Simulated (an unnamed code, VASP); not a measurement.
MgH2: VASP beside the unnamed code

The input INCAR:

```
PREC = Accurate ; ENCUT = 600
EDIFF = 1E-7 ; ISMEAR = 0
SIGMA = 0.01 ; LREAL = F
LASPH = T ; NELM = 120
ALGO = Normal ; ISIF = 3
LWAVE = F ; LCHARG = F
GGA = CA ; IBRION = 2
NSW = 80 ; EDIFFG = -0.001
GGA_COMPAT = F ; NELMIN = 4
```

File KPOINTS:

```
regular mesh
0
Gamma
  6 6 8
```

File POSCAR:

```
MgH2
1.0
    4.4283876792      0.0000000000      0.0000000000
    0.0000000000      4.4283876792      0.0000000000
    0.0000000000      0.0000000000      2.9732946548
Mg H
2 4
Direct
    0.0000000000      0.0000000000      0.0000000000
    0.5000000000      0.5000000000      0.5000000000
    0.3043313088      0.3043313088      0.0000000000
    0.1956686912      0.8043313088      0.5000000000
    0.6956686912      0.6956686912      0.0000000000
    0.8043313088      0.1956686912      0.5000000000
```

Input for the unnamed code:

```yaml
crystal:
  lattice:
    - [4.4283876792, 0.0, 0.0]
    - [0.0, 4.4283876792, 0.0]
    - [0.0, 0.0, 2.9732946548]
  atoms:
    - { symbol: Mg, position: [0.0, 0.0, 0.0] }
    - { symbol: Mg, position: [0.5, 0.5, 0.5] }
    - { symbol: H, position: [0.3043313088, 0.3043313088, 0.0] }
    - { symbol: H, position: [0.1956686912, 0.8043313088, 0.5] }
    - { symbol: H, position: [0.6956686912, 0.6956686912, 0.0] }
    - { symbol: H, position: [0.8043313088, 0.1956686912, 0.5] }
basis:
  ecutwfc: 420
kpoints:
  mp_grid: { grid: [6, 6, 8] }
hamiltonian:
  xc: lda
scf:
  occupations: { method: fixed }
output:
  forces: true
  stress: true
  eigenvalues: true
relax:
  adjacent_minimum: "off"
  f_tol: 0.001
  max_steps: 60
  cell: { stress_tol: 0.01 }
```

Alike in both runs: task relaxation of cell and atoms; functional LDA; k mesh 6 × 6 × 8; no spin polarisation.

|  | VASP | unnamed code |
| --- | --- | --- |
| version | VASP 6.6.1 | unnamed code |
| potentials or method | VASP PAW LDA potentials, release 64 (Mg, H) | scalar-relativistic, plane waves, PAW |
| plane-wave cutoff (eV) | 600 | 420 |
| occupations | gaussian, width 0.01 eV | fixed |
| valence electrons in the cell | 8 | 24 |

```tsv
	VASP	unnamed code	unnamed code less VASP
gap on the k mesh at the Fermi level, each at its own relaxed structure (eV)	3.51	3.51	-0.003
relaxed volume (Å³/atom)	9.64	9.72	+0.075
relaxed length of the cell vector where the two differ most in proportion (Å)	4.414	4.428	+0.0141
```

LDA's correlation is that of Perdew and Zunger in VASP and of Perdew and Wang (1992) in the unnamed code. VASP's potentials hold 8 valence electrons a cell and the unnamed code's 24, so a difference there can come from the potentials and not from the codes.

Run times:

|  | VASP | unnamed code |
| --- | --- | --- |
| wall time | not given | 3 s |
| run on | 1 core | 2 threads |
| processor | virtual AMD Turin | Arm Neoverse V1 |
| launch command | `mpirun -np 1 vasp_std > vasp.out` | `dft run input.yaml --threads 2 --pin off --max-ram 5120MiB --backend cpu --events-out ev --progress --plain --runs-dir out` |

Each run was timed once on a host shared with other jobs, which can slow it. The unnamed code's time covers its whole relaxation, of 2 steps. The unnamed code was a development build.
